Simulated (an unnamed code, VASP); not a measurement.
**SiGe3O8: VASP beside the unnamed code**

The input INCAR:

```
SYSTEM = SiGe3O8
ALGO = Normal ; EDIFF = 1E-6
EDIFFG = -0.01 ; ENCUT = 600
GGA = PE ; IBRION = 2
ISIF = 3 ; ISMEAR = 0
KPAR = 4 ; LASPH = .True.
LCHARG = .False. ; LREAL = .False.
LWAVE = .False. ; NELM = 100
NSW = 100 ; PREC = Accurate
SIGMA = 0.02
```

KPOINTS

```
k-points
0
Gamma
  6 6 6
  0 0 0
```

The input POSCAR:

```
SiGe3O8
1.0
    4.4145729390     -2.8529048569      0.0000000000
    4.4145729390      2.8529048569      0.0000000000
   -0.0158160617      0.0000000000      4.4295790580
Si Ge O
1 3 8
Direct
    0.0000000000      0.0000000000      0.0000000000
    0.5000000000      0.5000000000      0.0000000000
    0.5000000000      0.0000000000      0.5000000000
    0.0000000000      0.5000000000      0.5000000000
    0.8478531359      0.8478531359      0.7068110611
    0.3509396863      0.3509396863      0.6852302753
    0.6490603137      0.6490603137      0.3147697247
    0.1521468641      0.1521468641      0.2931889389
    0.3317000822      0.8572262367      0.8123234067
    0.8572262367      0.3317000822      0.8123234067
    0.6682999178      0.1427737633      0.1876765933
    0.1427737633      0.6682999178      0.1876765933
```

Input for the unnamed code:

```yaml
crystal:
  lattice:
    - [4.414572939, -2.8529048569, 0.0]
    - [4.414572939, 2.8529048569, 0.0]
    - [-0.0158160617, 0.0, 4.429579058]
  atoms:
    - { symbol: Si, position: [0.0, 0.0, 0.0] }
    - { symbol: Ge, position: [0.5, 0.5, 0.0] }
    - { symbol: Ge, position: [0.5, 0.0, 0.5] }
    - { symbol: Ge, position: [0.0, 0.5, 0.5] }
    - { symbol: O, position: [0.8478531359, 0.8478531359, 0.7068110611] }
    - { symbol: O, position: [0.3509396863, 0.3509396863, 0.6852302753] }
    - { symbol: O, position: [0.6490603137, 0.6490603137, 0.3147697247] }
    - { symbol: O, position: [0.1521468641, 0.1521468641, 0.2931889389] }
    - { symbol: O, position: [0.3317000822, 0.8572262367, 0.8123234067] }
    - { symbol: O, position: [0.8572262367, 0.3317000822, 0.8123234067] }
    - { symbol: O, position: [0.6682999178, 0.1427737633, 0.1876765933] }
    - { symbol: O, position: [0.1427737633, 0.6682999178, 0.1876765933] }
basis:
  ecutwfc: 420
kpoints:
  mp_grid: { grid: [6, 6, 6] }
hamiltonian:
  xc: pbe
scf:
  occupations: { method: gaussian, width: 0.02 }
output:
  forces: true
  stress: true
  eigenvalues: true
relax:
  adjacent_minimum: "off"
  f_tol: 0.01
  max_steps: 80
  cell: { stress_tol: 0.05 }
```

Alike in both runs: task relaxation of cell and atoms; functional PBE; k mesh 6 × 6 × 6; occupations gaussian, width 0.02 eV; no spin polarisation.

|  | VASP | unnamed code |
| --- | --- | --- |
| version | VASP 6.6.1 | unnamed code |
| potentials or method | VASP PAW PBE potentials, release 64 (Si, Ge_d, O) | scalar-relativistic, plane waves, PAW |
| plane-wave cutoff (eV) | 600 | 420 |
| valence electrons in the cell | 94 | 94 |

The unnamed code gave:

```
gap on the k mesh at the Fermi level, each at its own relaxed structure (eV)  : 1.91
relaxed volume (Å³/atom)                                                      : 9.30
relaxed length of the cell vector where the two differ most in proportion (Å) : 4.430
```

Problem. What did VASP give for the same quantities?

Solution. gap on the k mesh at the Fermi level, each at its own relaxed structure (eV): 1.90; relaxed volume (Å³/atom): 9.29; relaxed length of the cell vector where the two differ most in proportion (Å): 4.425.

How long it took:

- unnamed code: 70 s of wall time on 1 thread of an Arm Neoverse V1, started by `dft run input.yaml --threads 1 --pin off --max-ram 2560MiB --backend cpu --events-out ev --progress --plain --runs-dir out`.

Each run was timed once on a host shared with other jobs, which can slow it. The unnamed code's time covers its whole relaxation, of 2 steps. The unnamed code was a development build.
